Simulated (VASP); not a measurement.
# TaIn14O24 (a cell with a defect) in VASP: single point with r2SCANh

Aim: the single point of TaIn14O24 (a cell with a defect) with r2SCANh.

All numbers are computed with VASP 6.6.1; they aren't measurements. Logs are shortened: lines on timing, memory, paths and dates and some standing lists are left out, and cuts for length are marked.

**1. The cell of the first run**

The cell holds a defect, 39 atoms: a = 8.910 Å, b = 8.910 Å, c = 8.910 Å, α = 109.47°, β = 109.47°, γ = 109.47°.

**2. Single point, r2SCANh**

File POSCAR:

```
TaIn14O24
1.0
   -5.1442825100      5.1442825100      5.1442825100
    5.1442825100     -5.1442825100      5.1442825100
    5.1442825100      5.1442825100     -5.1442825100
Ta In O
1 14 24
Direct
    0.2895523800      0.5308928700      0.7522032300
    0.7128664100      0.4695608000      0.2534816300
    0.0052167500      0.5010155900      0.0049497200
   -0.0033673400      0.0015121800      0.4967452700
    0.7435076400      0.2844647900      0.5261365000
    0.2538606900      0.7189086900      0.4701727200
    0.7819714200      0.0350268200      0.7479778000
    0.2182855500      0.9663193700      0.2495422800
    0.5308155800      0.7457971000      0.2885210800
    0.7517433700      0.7833920900      0.0330060800
    0.4994359400      0.0013766400     -0.0050012600
    0.2520047000      0.2199570500      0.9671485800
    0.4700585100      0.2467233800      0.7058076000
    0.9633008300      0.2496089700      0.2182579200
    0.0382903200      0.7549211600      0.7848526300
    0.5305071200      0.7948469500      0.5444084400
    0.8107941200      0.5421330000      0.5378809100
    0.4997361400      0.2259691700      0.9452826800
    0.7739070900      0.7339844100      0.2632931800
    0.1978413000      0.4526931100      0.4984735300
    0.2703469200      0.0065563100      0.0396233600
    0.4588144500      0.4666271300      0.2060001300
    0.9539210700      0.7248559900      0.9866297300
    0.7256314000      0.2208948500      0.2597035100
    0.9669688300      0.5080383500      0.2401051600
    0.2258525600      0.9607667300      0.5100097700
    0.0446369000      0.2706266400      0.0138346500
    0.0768015100      0.5026948400      0.7899440300
    0.7280149800      0.9881642300      0.9551130200
    0.2676895800      0.7343647200      0.2251170400
    0.9954356400      0.9627960600      0.7287267400
    0.7423982100      0.2765160200      0.7763883500
    0.2736977700      0.7650788400      0.7331457300
    0.2152361700      0.2832462100      0.7290124400
    0.4736718000      0.7534680100      0.0204589200
    0.0106608200      0.0459367100      0.2693641600
    0.7678862300      0.0424044500      0.4883211600
    0.5246434100      0.5282062400      0.8008164300
    0.4660108400      0.2058489800      0.4551649800
```

File INCAR.step1:

```
SYSTEM = TaIn14O24
PREC = Accurate
ENCUT = 580
EDIFF = 1E-5
ISMEAR = -1
SIGMA = 0.01
LREAL = Auto
LASPH = .True.
NELM = 120
ALGO = Normal
ISIF = 2
LWAVE = .True.
LCHARG = .False.
NBANDS = 194
GGA = PE
NELECT = 338.0
GGA_COMPAT = .False.
```

File INCAR.step2:

```
SYSTEM = TaIn14O24
PREC = Accurate
ENCUT = 580
EDIFF = 1E-6
ISMEAR = -1
SIGMA = 0.01
LREAL = Auto
LASPH = .True.
NELM = 120
ALGO = Normal
ISIF = 2
LWAVE = .False.
LCHARG = .False.
METAGGA = R2SCAN
LHFCALC = .True.
AEXX = 0.1
LMIXTAU = .True.
PRECFOCK = Fast
NBANDS = 194
ISTART = 1
NELECT = 338.0
GGA_COMPAT = .False.
```

File KPOINTS:

```
regular mesh
0
Gamma
  1 1 1
  0 0 0
```

Potentials or basis: VASP PAW PBE potentials, release 64 (Ta_pv, In_d, O).

On the command line:

```sh
$ cat potpaw_PBE.64/Ta_pv/POTCAR potpaw_PBE.64/In_d/POTCAR potpaw_PBE.64/O/POTCAR > POTCAR
$ cp INCAR.step1 INCAR
$ mpirun -np 1 vasp_gam > vasp.out
$ cp INCAR.step2 INCAR
$ mpirun -np 1 vasp_gam > vasp.out
```

OUTCAR:

```text
SYSTEM = TaIn14O24
   PREC = Accurate
   ENCUT = 580
   EDIFF = 1E-6
   ISMEAR = -1
   LREAL = Auto
   LASPH = .True.
   NELM = 120
   ISIF = 2
   METAGGA = R2SCAN
   LHFCALC = .True.
   AEXX = 0.1
   PRECFOCK = Fast
   ISTART = 1
   NELECT = 338.0

 ion  position               nearest neighbor table
   1  0.290  0.531  0.752-  20 1.90  28 1.98  34 2.00  38 2.00  35 2.10  33 2.20  10 3.39  13 3.41
                            11 3.43   6 3.44  15 3.48
   2  0.713  0.470  0.253-  22 2.15  17 2.16  19 2.20  25 2.22  24 2.27  18 2.38   5 3.35   9 3.36
                            12 3.39  11 3.42  14 3.45   4 3.88  15 3.90  10 3.91   3 3.94   6 3.96
   3  0.005  0.501  0.005-  32 2.15  30 2.15  28 2.21  25 2.22  27 2.22  23 2.23   6 3.39   8 3.39
                            14 3.39   7 3.40  15 3.46   5 3.50   9 3.83  12 3.85  10 3.90  13 3.91
   4  0.997  0.002  0.497-  26 2.16  37 2.17  19 2.18  31 2.21  36 2.22  34 2.23  10 3.38   7 3.40
                             9 3.41   8 3.42  12 3.43  13 3.46  14 3.84   2 3.88  15 3.90   5 3.91
   5  0.744  0.284  0.526-  39 2.12  17 2.13  37 2.17  24 2.18  32 2.26  28 2.56  13 3.32   2 3.35
                             7 3.46  15 3.46   3 3.50   8 3.85  14 3.86  11 3.87   4 3.91   9 3.95
   6  0.254  0.719  0.470-  16 2.12  33 2.17  26 2.18  25 2.24  30 2.27  20 2.37   9 3.36   3 3.39
                             8 3.43   1 3.44  14 3.45  11 3.83  13 3.86   7 3.87  15 3.88   4 3.93
   7  0.782  0.035  0.748-  16 2.10  29 2.19  32 2.24  31 2.24  27 2.28  37 2.30   9 3.38   4 3.40
                             3 3.40  12 3.45  14 3.45   5 3.46  13 3.83  11 3.86   6 3.87  10 3.92
   8  0.218  0.966  0.250-  39 2.08  21 2.18  30 2.21  36 2.23  23 2.29  26 2.32  13 3.35   3 3.39
                            15 3.41  10 3.42   4 3.42   6 3.43   5 3.85   9 3.90  11 3.91  12 3.92
   9  0.531  0.746  0.289-  22 2.13  16 2.17  30 2.18  19 2.28  37 2.29  35 2.30   2 3.36   6 3.36
[... 23 lines left out ...]
  26  0.226  0.961  0.510-   4 2.16   6 2.18  13 2.25   8 2.32
  27  0.045  0.271  0.014-  12 2.18  14 2.21   3 2.22   7 2.28
  28  0.077  0.503  0.790-   1 1.98   3 2.21  15 2.40   5 2.56
  29  0.728  0.988  0.955-   7 2.19  10 2.20  11 2.21  14 2.27
  30  0.268  0.734  0.225-   3 2.15   9 2.18   8 2.21   6 2.27
  31  0.995  0.963  0.729-  15 2.19   4 2.21  12 2.24   7 2.24
  32  0.742  0.277  0.776-   3 2.15  13 2.19   7 2.24   5 2.26
  33  0.274  0.765  0.733-  11 2.17   6 2.17   1 2.20  15 2.27
  34  0.215  0.283  0.729-   1 2.00   4 2.23  12 2.32  13 2.46
  35  0.474  0.753  0.020-   1 2.10  11 2.24   9 2.30  10 2.36
  36  0.011  0.046  0.269-  14 2.15   4 2.22   8 2.23  10 2.26
  37  0.768  0.042  0.488-   5 2.17   4 2.17   9 2.29   7 2.30
  38  0.525  0.528  0.801-   1 2.00  10 2.13  13 2.18
  39  0.466  0.206  0.455-   8 2.08   5 2.12  13 2.13

  LATTYP: Found a body centered cubic cell.
 ALAT       =    10.2885650200

  Lattice vectors:

 A1 = (  -5.1442825100,   5.1442825100,   5.1442825100)
 A2 = (   5.1442825100,  -5.1442825100,   5.1442825100)
 A3 = (   5.1442825100,   5.1442825100,  -5.1442825100)

Analysis of symmetry for initial positions (statically):
=====================================================================
 Subroutine PRICEL returns:
 Original cell was already a primitive cell.

 Routine SETGRP: Setting up the symmetry group for a
 body centered cubic supercell.

 Subroutine GETGRP returns: Found  1 space group operations
 (whereof  1 operations were pure point group operations)
 out of a pool of 48 trial point group operations.

The static configuration has the point symmetry C_1 .

Analysis of symmetry for dynamics (positions and initial velocities):
=====================================================================
 Subroutine PRICEL returns:
 Original cell was already a primitive cell.

 Routine SETGRP: Setting up the symmetry group for a
 body centered cubic supercell.

 Subroutine GETGRP returns: Found  1 space group operations
 (whereof  1 operations were pure point group operations)
 out of a pool of 48 trial point group operations.

The dynamic configuration has the point symmetry C_1 .

 Subroutine INISYM returns: Found  1 space group operations
 (whereof  1 operations are pure point group operations),
 and found     1 'primitive' translations

----------------------------------------------------------------------------------------

                                     Primitive cell

  volume of cell :     544.5458

  direct lattice vectors                    reciprocal lattice vectors
[... 100 lines left out ...]
  Cartesian coordinates                     Fractional coordinates (reciprocal lattice)
     0.000000000  0.097195284  0.097195284     1.000000000  0.000000000  0.000000000
     0.097195284  0.000000000  0.097195284     0.000000000  1.000000000  0.000000000
     0.097195284  0.097195284  0.000000000     0.000000000  0.000000000  1.000000000

  Length of vectors
     0.137454889  0.137454889  0.137454889

  Shift w.r.t. Gamma in fractional coordinates (k-lattice)
     0.000000000  0.000000000  0.000000000

 Subroutine IBZKPT returns following result:
 ===========================================

 Found      1 irreducible k-points:

 Following reciprocal coordinates:
            Coordinates               Weight
  0.000000  0.000000  0.000000      1.000000
   k-points           NKPTS =      1   k-points in BZ     NKDIM =      1   number of bands    NBANDS=    194
   number of dos      NEDOS =    301   number of ions     NIONS =     39
   total plane-waves  NPLWV = 343000
   dimension x,y,z NGX =    70 NGY =   70 NGZ =   70
   dimension x,y,z NGXF=   140 NGYF=  140 NGZF=  140
   ions per type =               1  14  24
   NGX,Y,Z   is equivalent  to a cutoff of  13.06, 13.06, 13.06 a.u.
   NGXF,Y,Z  is equivalent  to a cutoff of  26.12, 26.12, 26.12 a.u.
 SYSTEM =  TaIn14O24
   PREC   = accura    normal or accurate (medium, high low for compatibility)
   ISTART =      1    job   : 0-new  1-cont  2-samecut
   ICHARG =      0    charge: 1-file 2-atom 10-const
   ISPIN  =      1    spin polarized calculation?
   LNONCOLLINEAR =      F non collinear calculations
   LSORBIT =      F    spin-orbit coupling
   LASPH  =      T    aspherical Exc in radial PAW
   ENCUT  =  580.0 eV  42.63 Ry    6.53 a.u.  17.50 17.50 17.50*2*pi/ulx,y,z
   NELM   =    120;   NELMIN=  2; NELMDL=  0     # of ELM steps
   EDIFF  = 0.1E-05   stopping-criterion for ELM
   LREAL  =      T    real-space projection
   EDIFFG = 0.1E-04   stopping-criterion for IOM
   NSW    =      0    number of steps for IOM
   IBRION =     -1    ionic relax: 0-MD 1-quasi-New 2-CG
   NFREE  =      0    steps in history (QN), initial steepest desc. (CG)
   ISIF   =      2    stress and relaxation
   ISYM   =      3    0-nonsym 1-usesym 2-fastsym
   POTIM  = 0.5000    time-step for ionic-motion
   TEBEG  =    0.0;   TEEND  =   0.0 temperature during run
   PSTRESS=    0.0 pullay stress
   NELECT =     338.0000    total number of electrons
   NUPDOWN=      -1.0000    fix difference up-down
   EMIN   =  10.00;   EMAX   =-10.00  energy-range for DOS
   EFERMI =   0.00;   METHOD = LEGACY
   ISMEAR =    -1;   SIGMA  =   0.01  broadening in eV -4-tet -1-fermi 0-gaus
   EFERMI_NEDOS =   21; number of points for ismear=-14 and -15
   IALGO  =     38    algorithm
   IMIX   =      1    mixing-type and parameters
     AMIX     =   0.40;   BMIX     =  1.00
     AMIX_MAG =   1.60;   BMIX_MAG =  1.00
  volume/ion in A,a.u.               =      13.96        94.23
  Fermi-wavevector in a.u.,A,eV,Ry     =   1.396483  2.638970 26.533595  1.950164
  Thomas-Fermi vector in A             =   2.519833
   LORBIT       =      0    0 simple, 1 ext, 2 COOP (PROOUT), +10 PAW based schemes
   METAGGA = R2SCAN    functional components
   LHFCALC =     T    Hartree Fock is set to
   PRECFOCK=fast      Normal, Fast or Accurate (Low or Medium for compatibility)
   ENCUT4O =  -1.0   cutoff for four orbital integrals eV
   NKREDX  =     1    reduce k-point grid by
   NKREDY  =     1    reduce k-point grid by
   NKREDZ  =     1    reduce k-point grid by
   AEXX    =    0.1000 exact exchange contribution
   HFSCREEN=    0.0000 screening length (either q_TF or 0.3 A-1)
   HFSCREENC=   0.0000 screening length for correlation (either q_TF or 0.3 A-1)
   ENCUTFOCK=  -1.0 apply spherical cutoff to Coloumb kernel
   IVDW    =     0    specifies the selected vdW correction
   LEPSILON=     F    determine dielectric tensor
   LRPA    =     F    only Hartree local field effects (RPA)
 non-spin polarized calculation
  energy-cutoff  :      580.00
  volume of cell :      544.55
 maximum number of plane-waves:      8679
 NGX is ok and might be reduce to    70
  NGX = 36; NGY = 36; NGZ = 36

 number of electron     338.0000030 magnetization

 Free energy of the ion-electron system (eV)
  ---------------------------------------------------
  ext. energy  EPLUGINS =         0.00000000
  ---------------------------------------------------
  free energy    TOTEN  =      -573.10005448 eV

  energy without entropy =     -573.10005448  energy(sigma->0) =     -573.10005448

 E-fermi :   3.7936     XC(G=0): -10.2015

 val. band max:        3.5211866504   @ k =   0.0000   0.0000   0.0000
 cond. band min:       5.9690110060   @ k =   0.0000   0.0000   0.0000
 fundamental gap:      2.4478243556
 Fermi energy:         3.7935603154

 k-point     1 :       0.0000    0.0000    0.0000
  band No.  band energies     occupation
      1     -32.6445      2.00000
      2     -32.5983      2.00000
      3     -32.5426      2.00000
      4     -15.7962      2.00000
      5     -15.3449      2.00000
      6     -15.1655      2.00000
[... 173 lines left out ...]
    180      10.2191      0.00000
    181      10.2550      0.00000
 [bands above 181 left out]

------------------------ aborting loop because EDIFF is reached ----------------------------------------

  FORCE on cell =-STRESS in cart. coord.  units (eV):
  Direction    XX          YY          ZZ          XY          YZ          ZX
  --------------------------------------------------------------------------------------
  -------------------------------------------------------------------------------------
  Total      -13.4000046    -16.2391217    -13.6111128      0.8704515      0.8077679      0.3874091
  in kB      -39.4258536    -47.7791803    -40.0469818      2.5610659      2.3766365      1.1398456
  external PRESSURE =     -42.4173386 kB  Pullay stress =       0.0000000 kB

 VOLUME and BASIS-vectors are now :
 -----------------------------------------------------------------------------
  energy-cutoff  :      580.00
  volume of cell :      544.55
      direct lattice vectors                 reciprocal lattice vectors
    -5.144282510  5.144282510  5.144282510     0.000000000  0.097195284  0.097195284
     5.144282510 -5.144282510  5.144282510     0.097195284  0.000000000  0.097195284
     5.144282510  5.144282510 -5.144282510     0.097195284  0.097195284  0.000000000

 POSITION                                       TOTAL-FORCE (eV/Angst)
 -----------------------------------------------------------------------------------
      5.11107      2.62802      0.35106        -0.063174     -0.038125     -0.036351
      0.05235      2.55561      4.77876         0.114286      0.033796     -0.076059
      2.57599     -2.52507      2.57874         0.008543      0.012713      0.021577
     -2.56378      7.67458      2.57934        -0.027527     -0.010504     -0.016043
      0.34515      5.06804      2.58159         0.025070     -0.151583     -0.050648
      4.81104      0.02636      2.58550        -0.033240      0.037691      0.054946
[... 31 lines left out ...]
      4.13795      4.10130      1.29653         0.156487      0.009355     -0.138264
      1.00315      3.67984      1.11474        -0.119941      0.225368     -0.233537
 -----------------------------------------------------------------------------------
    total drift:                                0.003036     -0.012681     -0.007501

  FREE ENERGIE OF THE ION-ELECTRON SYSTEM (eV)
  ---------------------------------------------------
  free  energy   TOTEN  =      -573.1000544791 eV

  energy  without entropy=     -573.1000544791  energy(sigma->0) =     -573.10005448
```

It took 60 min on 1 thread of AMD EPYC 7R13, shared host; peak memory 0.84 GiB.

Results:

| Item | Value |
| --- | --- |
| Free energy | -573.1001 eV |
| Largest force | 0.346 eV/Å |

Forces in eV/Å, atoms in the order of the input:
```
Ta  -0.063 -0.038 -0.036
In   0.114  0.034 -0.076
In   0.009  0.013  0.022
In  -0.028 -0.011 -0.016
In   0.025 -0.152 -0.051
In  -0.033  0.038  0.055
In  -0.036 -0.027 -0.045
In   0.026  0.032  0.061
In  -0.010  0.076 -0.125
In  -0.002  0.026 -0.012
In   0.040  0.009  0.010
In   0.076  0.065  0.007
In  -0.016 -0.032  0.058
In   0.018  0.003 -0.027
In  -0.014 -0.036 -0.034
O    0.169 -0.211  0.179
O   -0.167  0.205  0.112
O   -0.023 -0.038 -0.065
O    0.049 -0.054  0.040
O    0.160 -0.035 -0.088
O   -0.119 -0.067 -0.035
O   -0.215 -0.155  0.218
O    0.038  0.062  0.034
O   -0.057 -0.059  0.048
O   -0.066  0.035 -0.008
O   -0.004 -0.035  0.008
O   -0.010 -0.084 -0.054
O    0.039 -0.001  0.080
O    0.072  0.048 -0.011
O    0.036 -0.036 -0.058
O    0.058  0.019  0.100
O   -0.037  0.046  0.059
O    0.035  0.061 -0.017
O   -0.039  0.027  0.043
O   -0.046  0.019  0.061
O   -0.033 -0.039 -0.073
O    0.019  0.059  0.008
O    0.156  0.009 -0.138
O   -0.120  0.225 -0.234
```

Caveat: the k points lie up to 0.86 Å⁻¹ apart, too coarse for converged energies, forces and pressures; the cell carries a net charge on a neutralising background, which shifts energy and pressure; the cell is charged against a uniform background, so pressure and absolute levels hang on convention; the PAW data sets were made with another functional, which shifts forces and pressure a little; spin-orbit coupling is left out, which moves the levels of the heavy elements.
